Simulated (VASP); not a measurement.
# TiCo (Pm-3m) in VASP: single point with PBE

Aim: the single point of TiCo with PBE.

All numbers are computed with VASP 6.6.1; they aren't measurements. Logs are shortened: lines on timing, memory, paths and dates and some standing lists are left out, and cuts for length are marked.

## (1) The cell of the first run

The structure is cubic, space group Pm-3m (No. 221). Conventional cell: a = 2.971 Å, b = 2.971 Å, c = 2.971 Å, α = 90.00°, β = 90.00°, γ = 90.00°. Within 3.4 Å of Co (site symmetry m-3m) lie 8 Ti at 2.57 Å and 6 Co at 2.97 Å. Within 3.4 Å of Ti (site symmetry m-3m) lie 8 Co at 2.57 Å and 6 Ti at 2.97 Å.

## (2) Single point, PBE

File INCAR:

```
SYSTEM = TiCo
PREC = Accurate
ENCUT = 600
EDIFF = 1E-6
ISMEAR = 0
SIGMA = 0.1
LREAL = .FALSE.
LASPH = .TRUE.
NELM = 120
ALGO = Normal
ISIF = 2
LWAVE = .FALSE.
LCHARG = .FALSE.
GGA = PE
NBANDS = 18
GGA_COMPAT = .FALSE.
```

File KPOINTS:

```
regular mesh
0
G
  14 14 14
  0 0 0
```

File POSCAR:

```
TiCo
1.0
    2.9712324136      0.0000000000      0.0000000000
    0.0000000000      2.9712324136      0.0000000000
    0.0000000000      0.0000000000      2.9712324136
Co Ti
1 1
Direct
    0.0000000000      0.0000000000      0.0000000000
    0.5000000000      0.5000000000      0.5000000000
```

Potentials or basis: VASP PAW PBE potentials, release 64 (Co, Ti_sv).

Started as:

```sh
> cat potpaw_PBE.64/Co/POTCAR potpaw_PBE.64/Ti_sv/POTCAR > POTCAR
> mpirun -np 1 vasp_std > vasp.out
```

OUTCAR:

```text
SYSTEM = TiCo
   PREC = Accurate
   ENCUT = 600
   EDIFF = 1E-6
   ISMEAR = 0
   LREAL = .FALSE.
   LASPH = .TRUE.
   NELM = 120
   ISIF = 2
   GGA = PE

 ion  position               nearest neighbor table
   1  0.000  0.000  0.000-   2 2.57   2 2.57   2 2.57   2 2.57   2 2.57   2 2.57   2 2.57   2 2.57

   2  0.500  0.500  0.500-   1 2.57   1 2.57   1 2.57   1 2.57   1 2.57   1 2.57   1 2.57   1 2.57

  LATTYP: Found a simple cubic cell.
 ALAT       =     2.9712324136

  Lattice vectors:

 A1 = (   2.9712324136,   0.0000000000,   0.0000000000)
 A2 = (   0.0000000000,   2.9712324136,   0.0000000000)
 A3 = (   0.0000000000,   0.0000000000,   2.9712324136)

Analysis of symmetry for initial positions (statically):
=====================================================================
 Subroutine PRICEL returns:
 Original cell was already a primitive cell.

 Routine SETGRP: Setting up the symmetry group for a
 simple cubic supercell.

 Subroutine GETGRP returns: Found 48 space group operations
 (whereof 48 operations were pure point group operations)
 out of a pool of 48 trial point group operations.

The static configuration has the point symmetry O_h .

Analysis of symmetry for dynamics (positions and initial velocities):
=====================================================================
 Subroutine PRICEL returns:
 Original cell was already a primitive cell.

 Routine SETGRP: Setting up the symmetry group for a
 simple cubic supercell.

 Subroutine GETGRP returns: Found 48 space group operations
 (whereof 48 operations were pure point group operations)
 out of a pool of 48 trial point group operations.

The dynamic configuration has the point symmetry O_h .

 Subroutine INISYM returns: Found 48 space group operations
 (whereof 48 operations are pure point group operations),
 and found     1 'primitive' translations

----------------------------------------------------------------------------------------

                                     Primitive cell

  volume of cell :      26.2307

  direct lattice vectors                    reciprocal lattice vectors
     2.971232414  0.000000000  0.000000000     0.336560679  0.000000000  0.000000000
     0.000000000  2.971232414  0.000000000     0.000000000  0.336560679  0.000000000
     0.000000000  0.000000000  2.971232414     0.000000000  0.000000000  0.336560679

  length of vectors
     2.971232414  2.971232414  2.971232414     0.336560679  0.336560679  0.336560679

  position of ions in fractional coordinates (direct lattice)
     0.000000000  0.000000000  0.000000000
     0.500000000  0.500000000  0.500000000

  ion indices of the primitive-cell ions
   primitive index   ion index
                 1           1
                 2           2

----------------------------------------------------------------------------------------

 KPOINTS: regular mesh

Automatic generation of k-mesh.
 Grid dimensions read from file:
 generate k-points for:   14   14   14

 Generating k-lattice:

  Cartesian coordinates                     Fractional coordinates (reciprocal lattice)
     0.024040049  0.000000000  0.000000000     0.071428571  0.000000000  0.000000000
     0.000000000  0.024040049  0.000000000     0.000000000  0.071428571  0.000000000
     0.000000000  0.000000000  0.024040049     0.000000000  0.000000000  0.071428571

  Length of vectors
     0.024040049  0.024040049  0.024040049

  Shift w.r.t. Gamma in fractional coordinates (k-lattice)
     0.000000000  0.000000000  0.000000000

 Subroutine IBZKPT returns following result:
 ===========================================

 Found    120 irreducible k-points:

 Following reciprocal coordinates:
            Coordinates               Weight
  0.000000  0.000000  0.000000      1.000000
  0.071429  0.000000  0.000000      6.000000
  0.142857  0.000000  0.000000      6.000000
  0.214286  0.000000  0.000000      6.000000
  0.285714  0.000000  0.000000      6.000000
  0.357143  0.000000  0.000000      6.000000
[... 16 lines left out ...]
  0.285714  0.214286  0.000000     24.000000
  0.357143  0.214286  0.000000     24.000000
 [... further k-points ...]
   k-points           NKPTS =    120   k-points in BZ     NKDIM =    120   number of bands    NBANDS=     18
   number of dos      NEDOS =    301   number of ions     NIONS =      2
   total plane-waves  NPLWV =  13824
   dimension x,y,z NGX =    24 NGY =   24 NGZ =   24
   dimension x,y,z NGXF=    48 NGYF=   48 NGZF=   48
   ions per type =               1   1
   NGX,Y,Z   is equivalent  to a cutoff of  13.43, 13.43, 13.43 a.u.
   NGXF,Y,Z  is equivalent  to a cutoff of  26.86, 26.86, 26.86 a.u.
 SYSTEM =  TiCo
   PREC   = accura    normal or accurate (medium, high low for compatibility)
   ISTART =      0    job   : 0-new  1-cont  2-samecut
   ICHARG =      2    charge: 1-file 2-atom 10-const
   ISPIN  =      1    spin polarized calculation?
   LNONCOLLINEAR =      F non collinear calculations
   LSORBIT =      F    spin-orbit coupling
   LASPH  =      T    aspherical Exc in radial PAW
   ENCUT  =  600.0 eV  44.10 Ry    6.64 a.u.   5.93  5.93  5.93*2*pi/ulx,y,z
   NELM   =    120;   NELMIN=  2; NELMDL= -5     # of ELM steps
   EDIFF  = 0.1E-05   stopping-criterion for ELM
   LREAL  =      F    real-space projection
   EDIFFG = 0.1E-04   stopping-criterion for IOM
   NSW    =      0    number of steps for IOM
   IBRION =     -1    ionic relax: 0-MD 1-quasi-New 2-CG
   NFREE  =      0    steps in history (QN), initial steepest desc. (CG)
   ISIF   =      2    stress and relaxation
   ISYM   =      2    0-nonsym 1-usesym 2-fastsym
   POTIM  = 0.5000    time-step for ionic-motion
   TEBEG  =    0.0;   TEEND  =   0.0 temperature during run
   PSTRESS=    0.0 pullay stress
   NELECT =      21.0000    total number of electrons
   NUPDOWN=      -1.0000    fix difference up-down
   EMIN   =  10.00;   EMAX   =-10.00  energy-range for DOS
   EFERMI =   0.00;   METHOD = LEGACY
   ISMEAR =     0;   SIGMA  =   0.10  broadening in eV -4-tet -1-fermi 0-gaus
   EFERMI_NEDOS =   21; number of points for ismear=-14 and -15
   IALGO  =     38    algorithm
   IMIX   =      4    mixing-type and parameters
     AMIX     =   0.40;   BMIX     =  1.00
     AMIX_MAG =   1.60;   BMIX_MAG =  1.00
  volume/ion in A,a.u.               =      13.12        88.51
  Fermi-wavevector in a.u.,A,eV,Ry     =   1.520120  2.872611 31.439878  2.310766
  Thomas-Fermi vector in A             =   2.629014
   LORBIT       =      0    0 simple, 1 ext, 2 COOP (PROOUT), +10 PAW based schemes
   GGA     = PE    functional components
   LHFCALC =     F    Hartree Fock is set to
   AEXX    =    0.0000 exact exchange contribution
   IVDW    =     0    specifies the selected vdW correction
   LEPSILON=     F    determine dielectric tensor
   LRPA    =     F    only Hartree local field effects (RPA)
 non-spin polarized calculation
 Gauss-broadening in eV      SIGMA  =   0.10
  energy-cutoff  :      600.00
  volume of cell :       26.23
 maximum number of plane-waves:       912
 NGX is ok and might be reduce to    24

 number of electron      20.9999986 magnetization

 Free energy of the ion-electron system (eV)
  ---------------------------------------------------
  ext. energy  EPLUGINS =         0.00000000
  ---------------------------------------------------
  free energy    TOTEN  =       -15.64349083 eV

  energy without entropy =      -15.62751125  energy(sigma->0) =      -15.63550104

 E-fermi :  10.1034     XC(G=0): -12.6519

 val. band max:       10.0921598828   @ k =   0.4286   0.2857   0.2143
 cond. band min:      10.1091361555   @ k =   0.4286   0.2857   0.1429
 fundamental gap:      0.0169762727
 Fermi energy:        10.1033618205

 k-point     1 :       0.0000    0.0000    0.0000
  band No.  band energies     occupation
      1     -47.0819      2.00000
      2     -23.1690      2.00000
      3     -23.1690      2.00000
      4     -23.1690      2.00000
      5       2.3801      2.00000
      6       6.2877      2.00000
[... 10 lines left out ...]
     17      19.1868      0.00000
     18      19.1868      0.00000

 k-point     2 :       0.0714    0.0000    0.0000
  band No.  band energies     occupation
      1     -47.0803      2.00000
      2     -23.1849      2.00000
      3     -23.1679      2.00000
      4     -23.1679      2.00000
      5       2.4829      2.00000
      6       6.3340      2.00000
[... 10 lines left out ...]
     17      19.4310      0.00000
     18      19.4310      0.00000

 k-point     3 :       0.1429    0.0000    0.0000
  band No.  band energies     occupation
      1     -47.0756      2.00000
      2     -23.2293      2.00000
      3     -23.1647      2.00000
      4     -23.1647      2.00000
      5       2.7858      2.00000
      6       6.4653      2.00000
[... 10 lines left out ...]
     17      20.0994      0.00000
     18      20.0994      0.00000

 k-point     4 :       0.2143    0.0000    0.0000
  band No.  band energies     occupation
      1     -47.0688      2.00000
      2     -23.2929      2.00000
      3     -23.1600      2.00000
      4     -23.1600      2.00000
      5       3.2717      2.00000
      6       6.6397      2.00000
[... 375 lines left out ...]
      4     -23.1501      2.00000
      5       4.0546      2.00000
      6       6.8340      2.00000
[... 10 lines left out ...]
     17      18.6719      0.00000
     18      22.3724      0.00000

 k-point    23 :       0.2857    0.2143    0.0000
  band No.  band energies     occupation
      1     -47.0490      2.00000
      2     -23.3480      2.00000
      3     -23.2717      2.00000
      4     -23.1445      2.00000
      5       4.5911      2.00000
      6       6.8839      2.00000
[... 10 lines left out ...]
     17      19.0662      0.00000
     18      23.2737      0.00000

 k-point    24 :       0.3571    0.2143    0.0000
  band No.  band energies     occupation
      1     -47.0424      2.00000
      2     -23.4081      2.00000
      3     -23.2653      2.00000
      4     -23.1393      2.00000
      5       5.1815      2.00000
      6       6.8469      2.00000
[... 10 lines left out ...]
     17      19.8167      0.00000
     18      23.8911      0.00000

 [... further k-points ...]

------------------------ aborting loop because EDIFF is reached ----------------------------------------

  FORCE on cell =-STRESS in cart. coord.  units (eV):
  Direction    XX          YY          ZZ          XY          YZ          ZX
  --------------------------------------------------------------------------------------
  -------------------------------------------------------------------------------------
  Total       -0.0677358     -0.0677358     -0.0677358     -0.0000000      0.0000000      0.0000000
  in kB       -4.1373217     -4.1373217     -4.1373217     -0.0000000      0.0000000      0.0000000
  external PRESSURE =      -4.1373217 kB  Pullay stress =       0.0000000 kB

 VOLUME and BASIS-vectors are now :
 -----------------------------------------------------------------------------
  energy-cutoff  :      600.00
  volume of cell :       26.23
      direct lattice vectors                 reciprocal lattice vectors
     2.971232414  0.000000000  0.000000000     0.336560679  0.000000000  0.000000000
     0.000000000  2.971232414  0.000000000     0.000000000  0.336560679  0.000000000
     0.000000000  0.000000000  2.971232414     0.000000000  0.000000000  0.336560679

 POSITION                                       TOTAL-FORCE (eV/Angst)
 -----------------------------------------------------------------------------------
      0.00000      0.00000      0.00000         0.000000      0.000000      0.000000
      1.48562      1.48562      1.48562         0.000000      0.000000      0.000000
 -----------------------------------------------------------------------------------
    total drift:                                0.000000      0.000000     -0.000000

  FREE ENERGIE OF THE ION-ELECTRON SYSTEM (eV)
  ---------------------------------------------------
  free  energy   TOTEN  =       -15.6434908349 eV

  energy  without entropy=      -15.6275112542  energy(sigma->0) =      -15.63550104
```

Run time: 44 s. Hardware: 1 thread of Intel Xeon 8481C, shared host; peak memory 0.19 GiB.

Results:

```
Free energy            : -15.6435 eV
Pressure               : -0.4 GPa
Band gap on the k mesh : zero (an odd number of electrons rules out a gap without spin polarisation)
```

Levels at points of the mesh, in eV from the Fermi level:
```csv
k point,band 8,band 9,band 10,band 11,band 12,band 13
"(0.00, 0.00, 0.00)",-1.47,-1.47,-1.47,0.78,0.78,2.75
"(0.50, 0.00, 0.00)",-1.55,-1.55,-1.05,-0.81,0.13,0.64
"(0.50, 0.50, 0.00)",-2.43,-0.60,-0.14,0.67,0.67,1.23
"(0.50, 0.50, 0.50)",-2.13,-2.13,-2.13,-0.57,-0.57,3.17
```

Caveat: the run has no spin polarisation.
